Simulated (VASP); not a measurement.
# MgB2 (P6/mmm) in VASP: a series of runs

MgB2 is run at these levels: PBE+D3(BJ); tasks: relaxation of shape and atoms at fixed volume, single point.

All numbers are computed with VASP 6.6.1; they aren't measurements. Logs are shortened: lines on timing, memory, paths and dates and some standing lists are left out, and cuts for length are marked.

### Step 1. The cell of the first run

It takes space group P6/mmm (No. 191, hexagonal). Conventional cell: a = 2.966 Å, b = 2.966 Å, c = 3.333 Å, α = 90.00°, β = 90.00°, γ = 120.00°. Within 3.2 Å of Mg (site symmetry 6/mmm) lie 12 B at 2.39 Å and 6 Mg at 2.97 Å. B (site symmetry -6m2) has 3 B at 1.71 Å and 6 Mg at 2.39 Å within 2.4 Å.

### Step 2. Relaxation of shape and atoms at fixed volume, PBE+D3(BJ) (8.47 Å³/atom)

The input, INCAR:

```
ALGO = Normal ; EDIFF = 1E-7
EDIFFG = -0.01 ; ENCUT = 600
GGA = PE ; GGA_COMPAT = F
IBRION = 2 ; ISIF = 4
ISMEAR = 0 ; IVDW = 12
LASPH = T ; LCHARG = F
LREAL = F ; LWAVE = F
NELM = 120 ; NELMIN = 4
NSW = 50 ; PREC = Accurate
SIGMA = 0.1
```

The input, KPOINTS:

```
k-points
0
Gamma
  15 15 12
```

The input, POSCAR:

```
MgB2
1.0
    2.9664382974      0.0000000000      0.0000000000
   -1.4832191487      2.5690109243      0.0000000000
    0.0000000000      0.0000000000      3.3333055571
Mg B
1 2
Direct
    0.0000000000      0.0000000000      0.0000000000
    0.3333333333      0.6666666667      0.5000000000
    0.6666666667      0.3333333333      0.5000000000
```

Potentials or basis: VASP PAW PBE potentials, release 64 (Mg, B).

Started as:

```
$ cat potpaw_PBE.64/Mg/POTCAR potpaw_PBE.64/B/POTCAR > POTCAR
$ mpirun -np 1 vasp_std > vasp.out
```

OUTCAR:

```text
EDIFF = 1E-7
   EDIFFG = -0.01
   ENCUT = 600
   GGA = PE
   IBRION = 2
   ISIF = 4
   ISMEAR = 0
   IVDW = 12
   LASPH = T
   LREAL = F
   NELM = 120
   NELMIN = 4
   NSW = 50
   PREC = Accurate
 IVDW          = 12

 ion  position               nearest neighbor table
   1  0.000  0.000  0.000-   2 2.39   3 2.39   2 2.39   3 2.39   2 2.39   2 2.39   3 2.39   3 2.39
                             3 2.39   3 2.39   2 2.39   2 2.39
   2  0.333  0.667  0.500-   3 1.71   3 1.71   3 1.71   1 2.39   1 2.39   1 2.39   1 2.39   1 2.39
                             1 2.39
   3  0.667  0.333  0.500-   2 1.71   2 1.71   2 1.71   1 2.39   1 2.39   1 2.39   1 2.39   1 2.39
                             1 2.39

  LATTYP: Found a hexagonal cell.
 ALAT       =     2.9664382974
 C/A-ratio  =     1.1236726414

  Lattice vectors:

 A1 = (   2.9664382974,   0.0000000000,   0.0000000000)
 A2 = (  -1.4832191487,   2.5690109243,   0.0000000000)
 A3 = (   0.0000000000,   0.0000000000,   3.3333055571)

Analysis of symmetry for initial positions (statically):
=====================================================================
 Subroutine PRICEL returns:
 Original cell was already a primitive cell.

 Routine SETGRP: Setting up the symmetry group for a
 hexagonal supercell.

 Subroutine GETGRP returns: Found 24 space group operations
 (whereof 24 operations were pure point group operations)
 out of a pool of 24 trial point group operations.

The static configuration has the point symmetry D_6h.

Analysis of symmetry for dynamics (positions and initial velocities):
=====================================================================
 Subroutine PRICEL returns:
 Original cell was already a primitive cell.

 Routine SETGRP: Setting up the symmetry group for a
 hexagonal supercell.

 Subroutine GETGRP returns: Found 24 space group operations
 (whereof 24 operations were pure point group operations)
 out of a pool of 24 trial point group operations.

The dynamic configuration has the point symmetry D_6h.

 Subroutine INISYM returns: Found 24 space group operations
 (whereof 24 operations are pure point group operations),
 and found     1 'primitive' translations

----------------------------------------------------------------------------------------

                                     Primitive cell

  volume of cell :      25.4025

  direct lattice vectors                    reciprocal lattice vectors
     2.966438297  0.000000000  0.000000000     0.337104601  0.194627432  0.000000000
    -1.483219149  2.569010924  0.000000000     0.000000000  0.389254865  0.000000000
     0.000000000  0.000000000  3.333305557     0.000000000  0.000000000  0.300002500

  length of vectors
     2.966438297  2.966438297  3.333305557     0.389254865  0.389254865  0.300002500

  position of ions in fractional coordinates (direct lattice)
     0.000000000  0.000000000  0.000000000
     0.333333333  0.666666667  0.500000000
     0.666666667  0.333333333  0.500000000

  ion indices of the primitive-cell ions
   primitive index   ion index
                 1           1
                 2           2
                 3           3

----------------------------------------------------------------------------------------

 KPOINTS: k-points

Automatic generation of k-mesh.
 Grid dimensions read from file:
 generate k-points for:   15   15   12

 Generating k-lattice:

  Cartesian coordinates                     Fractional coordinates (reciprocal lattice)
     0.022473640  0.012975162  0.000000000     0.066666667  0.000000000  0.000000000
     0.000000000  0.025950324  0.000000000     0.000000000  0.066666667  0.000000000
     0.000000000  0.000000000  0.025000208     0.000000000  0.000000000  0.083333333

  Length of vectors
     0.025950324  0.025950324  0.025000208

  Shift w.r.t. Gamma in fractional coordinates (k-lattice)
     0.000000000  0.000000000  0.000000000

 Subroutine IBZKPT returns following result:
 ===========================================

 Found    189 irreducible k-points:

 Following reciprocal coordinates:
            Coordinates               Weight
  0.000000  0.000000  0.000000      1.000000
  0.066667 -0.000000  0.000000      6.000000
  0.133333 -0.000000  0.000000      6.000000
  0.200000 -0.000000  0.000000      6.000000
  0.266667 -0.000000  0.000000      6.000000
  0.333333 -0.000000  0.000000      6.000000
[... 16 lines left out ...]
  0.333333  0.200000  0.000000     12.000000
  0.400000  0.200000  0.000000      6.000000
 [... further k-points ...]
   k-points           NKPTS =    189   k-points in BZ     NKDIM =    189   number of bands    NBANDS=      8
   number of dos      NEDOS =    301   number of ions     NIONS =      3
   total plane-waves  NPLWV =  16128
   dimension x,y,z NGX =    24 NGY =   24 NGZ =   28
   dimension x,y,z NGXF=    48 NGYF=   48 NGZF=   56
   ions per type =               1   2
   NGX,Y,Z   is equivalent  to a cutoff of  13.45, 13.45, 13.96 a.u.
   NGXF,Y,Z  is equivalent  to a cutoff of  26.90, 26.90, 27.93 a.u.
 SYSTEM =  unknown system
   PREC   = accura    normal or accurate (medium, high low for compatibility)
   ISTART =      0    job   : 0-new  1-cont  2-samecut
   ICHARG =      2    charge: 1-file 2-atom 10-const
   ISPIN  =      1    spin polarized calculation?
   LNONCOLLINEAR =      F non collinear calculations
   LSORBIT =      F    spin-orbit coupling
   LASPH  =      T    aspherical Exc in radial PAW
   ENCUT  =  600.0 eV  44.10 Ry    6.64 a.u.   5.92  5.92  6.66*2*pi/ulx,y,z
   NELM   =    120;   NELMIN=  4; NELMDL= -5     # of ELM steps
   EDIFF  = 0.1E-06   stopping-criterion for ELM
   LREAL  =      F    real-space projection
   EDIFFG = -.1E-01   stopping-criterion for IOM
   NSW    =     50    number of steps for IOM
   IBRION =      2    ionic relax: 0-MD 1-quasi-New 2-CG
   NFREE  =      1    steps in history (QN), initial steepest desc. (CG)
   ISIF   =      4    stress and relaxation
   ISYM   =      2    0-nonsym 1-usesym 2-fastsym
   POTIM  = 0.5000    time-step for ionic-motion
   TEBEG  =    0.0;   TEEND  =   0.0 temperature during run
   PSTRESS=    0.0 pullay stress
   NELECT =       8.0000    total number of electrons
   NUPDOWN=      -1.0000    fix difference up-down
   EMIN   =  10.00;   EMAX   =-10.00  energy-range for DOS
   EFERMI =   0.00;   METHOD = LEGACY
   ISMEAR =     0;   SIGMA  =   0.10  broadening in eV -4-tet -1-fermi 0-gaus
   EFERMI_NEDOS =   21; number of points for ismear=-14 and -15
   IALGO  =     38    algorithm
   IMIX   =      4    mixing-type and parameters
     AMIX     =   0.40;   BMIX     =  1.00
     AMIX_MAG =   1.60;   BMIX_MAG =  1.00
  volume/ion in A,a.u.               =       8.47        57.14
  Fermi-wavevector in a.u.,A,eV,Ry     =   1.113814  2.104803 16.879139  1.240582
  Thomas-Fermi vector in A             =   2.250403
   LORBIT       =      0    0 simple, 1 ext, 2 COOP (PROOUT), +10 PAW based schemes
   GGA     = PE    functional components
   LHFCALC =     F    Hartree Fock is set to
   AEXX    =    0.0000 exact exchange contribution
   IVDW    =    12    specifies the selected vdW correction
   LEPSILON=     F    determine dielectric tensor
   LRPA    =     F    only Hartree local field effects (RPA)
 conjugate gradient relaxation of ions
 non-spin polarized calculation
 Gauss-broadening in eV      SIGMA  =   0.10
  energy-cutoff  :      600.00
  volume of cell :       25.40
 maximum number of plane-waves:       864
 NGX is ok and might be reduce to    24

--------------------------------------- Ionic step        1  -------------------------------------------

 number of electron       8.0000000 magnetization

 Free energy of the ion-electron system (eV)
  ---------------------------------------------------
  ext. energy  EPLUGINS =         0.00000000
  ---------------------------------------------------
  free energy    TOTEN  =       -15.10248054 eV

  energy without entropy =      -15.09812617  energy(sigma->0) =      -15.10030336

------------------------ aborting loop because EDIFF is reached ----------------------------------------

 Edisp (eV)   -0.97114

 E8    (eV) :    -0.3759

  FORCE on cell =-STRESS in cart. coord.  units (eV):
  Direction    XX          YY          ZZ          XY          YZ          ZX
  --------------------------------------------------------------------------------------
  -------------------------------------------------------------------------------------
  Total       2.83135     2.83135     2.44067     0.00000    -0.00000    -0.00000
  in kB     178.57763   178.57763   153.93709     0.00000    -0.00000    -0.00000
  external pressure =      170.36 kB  Pullay stress =        0.00 kB

 VOLUME and BASIS-vectors are now :
 -----------------------------------------------------------------------------
  energy-cutoff  :      600.00
  volume of cell :       25.40
      direct lattice vectors                 reciprocal lattice vectors
     2.966438297  0.000000000  0.000000000     0.337104601  0.194627432  0.000000000
    -1.483219149  2.569010924  0.000000000     0.000000000  0.389254865  0.000000000
     0.000000000  0.000000000  3.333305557     0.000000000  0.000000000  0.300002500
[... 42 lines left out ...]
 POSITION                                       TOTAL-FORCE (eV/Angst)
 -----------------------------------------------------------------------------------
      0.00000      0.00000      0.00000        -0.000000     -0.000000      0.000000
     -0.00000      1.71627      1.65968         0.000000     -0.000000     -0.000000
      1.48633      0.85813      1.65968         0.000000      0.000000      0.000000
 -----------------------------------------------------------------------------------
    total drift:                                0.000000     -0.000000      0.000000

  FREE ENERGIE OF THE ION-ELECTRON SYSTEM (eV)
  ---------------------------------------------------
  free  energy   TOTEN  =       -16.0746800139 eV

  energy  without entropy=      -16.0705104493  energy(sigma->0) =      -16.07259523

--------------------------------------- Ionic step        3  -------------------------------------------

 number of electron       8.0000000 magnetization

 Free energy of the ion-electron system (eV)
  ---------------------------------------------------
  ext. energy  EPLUGINS =         0.00000000
  ---------------------------------------------------
  free energy    TOTEN  =       -15.10363082 eV

  energy without entropy =      -15.09956567  energy(sigma->0) =      -15.10159824

 E-fermi :   6.2445     XC(G=0): -11.4559

 val. band max:        6.2301656566   @ k =   0.4667   0.0667   0.0833
 cond. band min:       6.2545723653   @ k =   0.3333   0.1333   0.4167
 fundamental gap:      0.0244067088
 Fermi energy:         6.2444946585

 k-point     1 :       0.0000    0.0000    0.0000
  band No.  band energies     occupation
      1      -6.9796      2.00000
      2       3.3250      2.00000
      3       6.5583      0.00001
      4       6.5583      0.00001
      5       8.6498      0.00000
      6      12.8753      0.00000
      7      12.8753      0.00000
      8      15.3685      0.00000

 k-point     2 :       0.0667   -0.0000    0.0000
  band No.  band energies     occupation
      1      -6.8971      2.00000
      2       3.4037      2.00000
      3       6.1365      1.87331
      4       6.3527      0.12597
      5       8.7031      0.00000
      6      12.8959      0.00000
      7      13.2520      0.00000
      8      15.5140      0.00000
[... 221 lines left out ...]
 k-point    23 :       0.3333    0.2000    0.0000
  band No.  band energies     occupation
      1      -3.0935      2.00000
      2      -0.7887      2.00000
      3       1.5230      2.00000
      4       6.8037      0.00000
      5       9.8524      0.00000
      6      12.1032      0.00000
      7      13.2875      0.00000
      8      15.7715      0.00000

 k-point    24 :       0.4000    0.2000    0.0000
  band No.  band energies     occupation
      1      -2.2891      2.00000
      2      -1.6975      2.00000
      3       1.4271      2.00000
      4       7.2062      0.00000
      5       9.3562      0.00000
      6      12.6440      0.00000
      7      12.8434      0.00000
      8      15.7905      0.00000

 [... further k-points ...]

------------------------ aborting loop because EDIFF is reached ----------------------------------------

 Edisp (eV)   -0.97114

 E8    (eV) :    -0.3759

  FORCE on cell =-STRESS in cart. coord.  units (eV):
  Direction    XX          YY          ZZ          XY          YZ          ZX
  --------------------------------------------------------------------------------------
  -------------------------------------------------------------------------------------
  Total       2.63565     2.63565     2.63736    -0.00000     0.00000     0.00000
  in kB     166.23497   166.23497   166.34278    -0.00000     0.00000     0.00000
  external pressure =      166.27 kB  Pullay stress =        0.00 kB

 VOLUME and BASIS-vectors are now :
 -----------------------------------------------------------------------------
  energy-cutoff  :      600.00
  volume of cell :       25.40
      direct lattice vectors                 reciprocal lattice vectors
     2.975103296 -0.000000000 -0.000000000     0.336122783  0.194060579  0.000000000
    -1.487551648  2.576515033  0.000000000     0.000000000  0.388121159  0.000000000
     0.000000000 -0.000000000  3.313917305     0.000000000 -0.000000000  0.301757681

 POSITION                                       TOTAL-FORCE (eV/Angst)
 -----------------------------------------------------------------------------------
      0.00000      0.00000      0.00000         0.000000     -0.000000      0.000000
     -0.00000      1.71768      1.65696        -0.000000      0.000000     -0.000000
      1.48755      0.85884      1.65696         0.000000     -0.000000      0.000000
 -----------------------------------------------------------------------------------
    total drift:                                0.000000     -0.000000      0.000000

  FREE ENERGIE OF THE ION-ELECTRON SYSTEM (eV)
  ---------------------------------------------------
  free  energy   TOTEN  =       -16.0747701134 eV

  energy  without entropy=      -16.0707049594  energy(sigma->0) =      -16.07273754

 reached required accuracy - stopping structural energy minimisation
```

Run time: 66 s. Hardware: 1 thread of Intel Xeon 8481C, shared host; peak memory 0.2 GiB.

Results:

* Free energy: -16.0748 eV
* Energy gained by relaxing: 0.4 meV/atom
* Ionic steps: 3
* Pressure after relaxing: 16.6 GPa
* Band gap on the k mesh: zero (bands 4 and 5 overlap by 4.35 eV)
* Dispersion energy per atom: -0.324 eV

Step by step:
```tsv
step	energy change (eV)	largest force (eV/Å)	pressure (GPa)	volume (Å³)
1	0.0000	0.0000	17.04	25.40
2	-0.0011	0.0000	16.74	25.40
3	-0.0011	0.0000	16.63	25.40
```

Final structure:
```yaml
crystal:
  lattice:
    - [2.97510, 0.00000, 0.00000]
    - [-1.48755, 2.57652, 0.00000]
    - [0.00000, 0.00000, 3.31392]
  atoms:
    - { symbol: Mg, position: [0.00000, 0.00000, 0.00000] }
    - { symbol: B, position: [0.33333, 0.66667, 0.50000] }
    - { symbol: B, position: [0.66667, 0.33333, 0.50000] }
```

### Step 3. Single point, PBE+D3(BJ)

This run uses another cell than the first one, of 9.30 Å³/atom.

The input, INCAR:

```
PREC = Accurate ; ENCUT = 600
EDIFF = 1E-6 ; ISMEAR = -1
SIGMA = 0.15 ; LREAL = False
LASPH = True ; NELM = 120
ALGO = Normal ; ISIF = 2
LWAVE = False ; LCHARG = True
GGA = PE ; IVDW = 12
LELF = True ; LVHAR = True
NBANDS = 11 ; GGA_COMPAT = False
```

The input, KPOINTS:

```
regular mesh
0
Gamma
  15 15 12
```

The input, POSCAR:

```
MgB2
1.0
    3.0480657736      0.0000000000      0.0000000000
   -1.5240328868      2.6397023923      0.0000000000
    0.0000000000      0.0000000000      3.4693007201
Mg B
1 2
Direct
    0.0000000000      0.0000000000      0.0000000000
    0.3333333333      0.6666666667      0.5000000000
    0.6666666667      0.3333333333      0.5000000000
```

Potentials or basis: VASP PAW PBE potentials, release 64 (Mg, B).

Started as:

```
$ cat potpaw_PBE.64/Mg/POTCAR potpaw_PBE.64/B/POTCAR > POTCAR
$ mpirun -np 1 vasp_std > vasp.out
```

Run time: 52 s. Hardware: 1 thread of Intel Xeon 8481C, shared host; peak memory 0.22 GiB.

The run converged. Its results:

* Free energy: -16.2188 eV
* Pressure: -0.3 GPa
* Band gap on the k mesh: zero (bands 4 and 5 overlap by 3.92 eV)
* Dispersion energy per atom: -0.294 eV

Stress tensor (GPa, compression positive):
```
-0.19  0.00  0.00
 0.00 -0.19  0.00
 0.00  0.00 -0.40
```

Levels at points of the mesh, in eV from the Fermi level:
```tsv
k point	band 1	band 2	band 3	band 4	band 5	band 6	band 7	band 8
(0.00, 0.00, 0.00)	-12.64	-2.97	0.38	0.38	1.82	6.44	6.44	8.46
(0.00, 0.00, 0.50)	-11.31	-7.59	0.78	0.78	6.76	6.76	8.16	10.40
```

(Continued in part 2 of 2.)

The gap in the log of VASP goes by the Fermi energy; the results here count the filled bands.